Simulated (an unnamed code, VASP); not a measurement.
# AgI in VASP and in the unnamed code

INCAR

```
SYSTEM = AgI
PREC = Accurate
ENCUT = 500
EDIFF = 1E-6
ISMEAR = -1
SIGMA = 0.05
LREAL = .False.
LASPH = .True.
NELM = 120
ALGO = Normal
ISIF = 2
LWAVE = .False.
LCHARG = .False.
NBANDS = 26
GGA_COMPAT = .False.
```

The input KPOINTS:

```
Automatic mesh
0
Gamma
  7 7 4
  0 0 0
```

POSCAR

```
AgI
1.0
    4.5279653685      0.0000000000      0.0000000000
   -2.2639826842      3.9213330366      0.0000000000
    0.0000000000      0.0000000000      7.4183659196
I Ag
2 2
Direct
    0.3333333333      0.6666666667      0.5000000000
    0.6666666667      0.3333333333      0.0000000000
    0.3333333333      0.6666666667      0.1300000000
    0.6666666667      0.3333333333      0.6300000000
```

input.yaml

```yaml
crystal:
  lattice:
    - [4.5279653685, 0.0, 0.0]
    - [-2.2639826842, 3.9213330366, 0.0]
    - [0.0, 0.0, 7.4183659196]
  atoms:
    - { symbol: I, position: [0.3333333333, 0.6666666667, 0.5] }
    - { symbol: I, position: [0.6666666667, 0.3333333333, 0.0] }
    - { symbol: Ag, position: [0.3333333333, 0.6666666667, 0.13] }
    - { symbol: Ag, position: [0.6666666667, 0.3333333333, 0.63] }
kpoints:
  mp_grid: { grid: [7, 7, 4] }
scf:
  occupations: { method: fermi_dirac, width: 0.05 }
hamiltonian:
  xc: lda
  pseudopotentials: { kind: all_electron, lapw: { basis_error: 0.002 } }
output:
  forces: true
  stress: true
  eigenvalues: true
```

Change from the starting cell: volume scaled by 0.96.

Alike in both runs: task single point; functional LDA; k mesh 7 × 7 × 4; occupations fermi-dirac, width 0.05 eV; no spin polarisation.

```csv
,VASP,unnamed code
version,VASP 6.6.1,unnamed code
potentials or method,"VASP PAW LDA potentials, release 64 (I, Ag), cutoff 500 eV","all-electron LAPW, scalar-relativistic"
```

```csv
,VASP,unnamed code,unnamed code less VASP
gap on the k mesh at the Fermi level (eV),1.13,1.09,-0.037
least direct gap on the mesh (eV),1.13,1.09,-0.037
pressure (GPa),-1.1,-1.1,0.00
"traceless stress, the component that is largest in VASP (GPa)",0.38,0.38,-0.003
rms of the force components (eV/Å),0.052,0.052,+0.0001
```

LDA's correlation is that of Perdew and Zunger in VASP and of Perdew and Wang (1992) in the unnamed code. Atom by atom the forces differ by 0.000 eV/Å (rms over components). The unnamed code ran all-electron here, and VASP with PAW potentials.

Neither program's run includes spin-orbit coupling.

Cost of the runs:

- unnamed code: 30 s of wall time on 2 threads of an Arm Neoverse V2, started by `dft run input.yaml --threads 2 --pin off --max-ram 6144MiB --backend cpu --events-out ev --progress --plain --runs-dir out`.

Each time is that of a single run on a shared host, so it is rough. A run may also have computed things that aren't shown. The unnamed code was a development build. These times show the scale of the cost.
